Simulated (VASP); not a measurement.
B: single point with PBE

Crystal: B.

```
CELL_PARAMETERS angstrom
0.00000 1.32323 1.32323
1.32323 0.00000 1.32323
1.32323 1.32323 0.00000
ATOMIC_POSITIONS crystal
B 0.00000 0.00000 0.00000
```

This isn't the form of B at room conditions, which is rhombohedral.

```yaml
Program: VASP 6.6.1
Task: single point
Functional: PBE
Potentials_or_basis: VASP PAW PBE potentials, release 64 (B)
Cutoff: 500 eV
k_mesh: 24 × 24 × 24
Occupations: fermi-dirac, width 0.08 eV
Spin: no spin polarisation
```

```
Pressure               : 101.0 GPa
Band gap on the k mesh : zero (an odd number of electrons rules out a gap without spin polarisation)
```

Levels at points of the mesh, in eV from the Fermi level:
```
           k point  band 1  band 2  band 3  band 4  band 5
(0.00, 0.00, 0.00)  -22.25   19.79   19.79   19.79   37.25
(0.50, 0.00, 0.00)  -12.34   -5.85   16.08   16.08   33.34
(0.50, 0.50, 0.00)   -8.90    0.19    7.33    7.33   17.71
```

It took 8.3 s on 1 thread of Intel Xeon 8481C, with other jobs on the host, peak memory 0.11 GiB.

Caveat: the cell stands under pressure; an odd number of electrons without spin polarisation forces a metal; a magnetic or distorted state may lie lower.
